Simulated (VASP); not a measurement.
# NaFeN: single point with PBE

The system is NaFeN.

```xyz
6
Lattice="2.9738 0.0000 0.0000 -1.4869 2.5754 0.0000 0.0000 0.0000 9.7327" Properties=species:S:1:pos:R:3 pbc="T T T"
Na    1.4869    0.8585    7.4048
Na    0.0000    1.7170    2.5384
Fe    0.0000    0.0000    5.0439
Fe    0.0000    0.0000    0.1775
N     0.0000    1.7170    5.5047
N     1.4869    0.8585    0.6384
```

```
Program                : VASP 6.6.1
Task                   : single point
Functional             : PBE
Potentials or basis    : VASP PAW PBE potentials, release 64 (Na_pv, Fe, N)
Cutoff                 : 600 eV
k mesh                 : 6 × 6 × 2
Occupations            : gaussian, width 0.01 eV
Spin                   : no spin polarisation
Dipole correction      : no
Further INCAR settings : ALGO = Normal; EDIFF = 1e-06; NBANDS = 29
```

```
Pressure               : 4.8 GPa
Largest force          : 0.261 eV/Å
Band gap on the k mesh : 0.33 eV (least direct gap 0.67 eV)
```

Forces on the atoms (eV/Å):
```
Na   0.000  0.000  0.099
Na   0.000  0.000  0.099
Fe   0.000  0.000 -0.261
Fe   0.000  0.000 -0.261
N    0.000  0.000  0.162
N    0.000  0.000  0.162
```

Stress tensor (GPa, compression positive):
```
5.77 0.00 0.00
0.00 5.77 0.00
0.00 0.00 2.80
```

Levels at points of the mesh, in eV from the valence-band top:
| k point | band 18 | band 19 | band 20 | band 21 | band 22 | band 23 |
| --- | --- | --- | --- | --- | --- | --- |
| (0.00, 0.00, 0.00) | -0.64 | -0.63 | -0.63 | 1.79 | 2.50 | 4.13 |
| (0.50, 0.00, 0.00) | -0.82 | -0.61 | -0.61 | 0.83 | 0.94 | 1.51 |
| (0.00, 0.00, 0.50) | -0.64 | -0.64 | -0.64 | 2.05 | 2.05 | 4.14 |
| (0.50, 0.00, 0.50) | -0.89 | -0.61 | -0.61 | 0.89 | 0.89 | 1.51 |

Run time: 52 s on 1 thread of Intel Xeon 8481C (shared host), peak memory 0.21 GiB.

Caveat: the cell stands under pressure. A k mesh can miss the band edges.
